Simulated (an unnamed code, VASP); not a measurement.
# Zr2Se3S in VASP and in the unnamed code

```
Zr Se S
1.0
    -3.80587    0.00000    0.00000
     0.00000    0.00000   -6.22844
     0.00000   -6.59196    0.00000
Zr Se S
2 3 1
Direct
  0.50000 0.00000 0.50000
  0.00000 0.00000 0.00000
  0.50000 0.23791 0.83333
  0.00000 0.23791 0.33333
  0.00000 0.76209 0.66667
  0.50000 0.76209 0.16667
```

Alike in both runs: task relaxation of cell and atoms; functional LDA; k mesh 6 × 4 × 4; occupations gaussian, width 0.1 eV; no spin polarisation.

|  | VASP | unnamed code |
| --- | --- | --- |
| version | VASP 6.6.1 | unnamed code |
| potentials or method | VASP PAW LDA potentials, release 64 (Zr_sv, Se, S) | scalar-relativistic, plane waves, PAW |
| plane-wave cutoff (eV) | 500 | 420 |
| valence electrons in the cell | 48 | 78 |

The unnamed code gave:

- gap on the k mesh at the Fermi level, each at its own relaxed structure (eV): none
- relaxed volume (Å³/atom): 22.92
- relaxed length of the cell vector where the two differ most in proportion (Å): 5.893

Problem. Estimate VASP's values.

Solution. gap on the k mesh at the Fermi level, each at its own relaxed structure (eV): none; relaxed volume (Å³/atom): 22.87; relaxed length of the cell vector where the two differ most in proportion (Å): 5.883.

LDA's correlation is that of Perdew and Zunger in VASP and of Perdew and Wang (1992) in the unnamed code. A gap of «none» marks a metal or a gap that the smearing closes. VASP's potentials hold 48 valence electrons a cell and the unnamed code's 78, so a difference there can come from the potentials and not from the codes.

Cost of the runs:

- unnamed code: 13 s of wall time on 4 threads of an AMD EPYC 9R45 (Zen 5), started by `dft run input.yaml --threads 4 --pin off --max-ram 6144MiB --backend cpu --events-out ev --progress --plain --runs-dir out`.

Each run was timed once on a shared host, so it is rough. The unnamed code's time covers its whole relaxation, of 6 steps. The unnamed code was a development build.
